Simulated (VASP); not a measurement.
SiCCl2, 4 atoms in the cell. The cell holds a slab with vacuum, 4 atoms: a = 3.412 Å, b = 3.412 Å, c = 32.000 Å, α = 90.00°, β = 90.00°, γ = 120.00°. 

* Program: VASP 6.6.1
* Task: single point
* Functional: PBE
* Dispersion: D3(BJ)
* Potentials or basis: VASP PAW PBE potentials, release 64 (C, Si, Cl)
* Cutoff: 520 eV
* k mesh: 9 × 9 × 1
* Occupations: gaussian, width 0.02 eV
* Spin: no spin polarisation
* Dipole correction: yes
* Further INCAR settings: ALGO = Normal; EDIFF = 1e-06; NBANDS = 19; NELMDL = -8

Potentials or basis: VASP PAW PBE potentials, release 64 (C, Si, Cl).

The run is started by

```sh
$ cat potpaw_PBE.64/C/POTCAR potpaw_PBE.64/Si/POTCAR potpaw_PBE.64/Cl/POTCAR > POTCAR
$ mpirun -np 1 vasp_std > vasp.out
```

Hardware: 1 thread of Intel Xeon 8481C, with other jobs on the host.

Question: Estimate the wall time of this run.

Answer: Wall time 2.2 min on 1 thread of Intel Xeon 8481C (shared host), peak memory 0.49 GiB. Counts: scf iterations 26, k points 12.
